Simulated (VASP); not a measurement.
Input of a VASP 6.6.1 run:

Contents of POSCAR:

```
Ru
1.0
    5.4453429808      0.0000000581      0.0000000000
   -2.7226715407      4.7158053247      0.0000000000
    0.0000000000      0.0000000000      8.5740128137
Ru
16
Direct
    0.1666666666      0.3333333334      0.1250000000
    0.3333333334      0.1666666666      0.3750000000
    0.1666666666      0.3333333334      0.6250000000
    0.3333333334      0.1666666666      0.8750000000
    0.1666666666      0.8333333333      0.1250000000
    0.3333333334      0.6666666666      0.3750000000
    0.1666666666      0.8333333333      0.6250000000
    0.3333333334      0.6666666666      0.8750000000
    0.6666666666      0.3333333334      0.1250000000
    0.8333333333      0.1666666666      0.3750000000
    0.6666666666      0.3333333334      0.6250000000
    0.8333333333      0.1666666666      0.8750000000
    0.6666666666      0.8333333333      0.1250000000
    0.8333333333      0.6666666666      0.3750000000
    0.6666666666      0.8333333333      0.6250000000
    0.8333333333      0.6666666666      0.8750000000
```

Contents of INCAR.step1:

```
SYSTEM = Ru
  ALGO = Normal
  EDIFF = 1E-5
  ENCUT = 550
  GGA = PE
  GGA_COMPAT = .FALSE.
  ISMEAR = 1
  LASPH = .TRUE.
  LCHARG = .FALSE.
  LREAL = .FALSE.
  LWAVE = .TRUE.
  NBANDS = 126
  NELM = 120
  PREC = Accurate
  SIGMA = 0.1
```

INCAR.step2

```
SYSTEM = Ru
  ALGO = Normal
  EDIFF = 1E-6
  ENCUT = 550
  GGA_COMPAT = .FALSE.
  ISIF = 2
  ISMEAR = 1
  ISTART = 1
  LASPH = .TRUE.
  LCHARG = .FALSE.
  LMIXTAU = .TRUE.
  LREAL = .FALSE.
  LWAVE = .FALSE.
  METAGGA = R2SCAN
  NBANDS = 126
  NELM = 120
  PREC = Accurate
  SIGMA = 0.1
```

Contents of KPOINTS:

```
k-points
0
G
  4 4 2
  0 0 0
```

Potentials or basis: VASP PAW PBE potentials, release 64 (Ru_pv).

Run with:

```sh
$ cat potpaw_PBE.64/Ru_pv/POTCAR > POTCAR
$ cp INCAR.step1 INCAR
$ mpirun -np 1 vasp_std > vasp.out
$ cp INCAR.step2 INCAR
$ mpirun -np 1 vasp_std > vasp.out
```

Q: Predict the pressure.

A: -5.1 GPa.

Q: Predict the band gap on the k mesh.

A: Zero (bands 112 and 113 overlap by 1.18 eV).

Stress tensor (GPa, compression positive):
```
-5.44  0.00  0.00
 0.00 -5.44  0.00
 0.00  0.00 -4.29
```

Caveat: the k points lie up to 0.37 Å⁻¹ apart, too coarse for converged energies and pressures of a metal; the PAW data sets were made with another functional, which shifts forces and pressure a little.

Timing: the r2SCAN single point behind this (16 atoms in its input) took 28 min of wall time on one MPI rank of virtual AMD Turin. The host was shared with other jobs, which can slow a run.
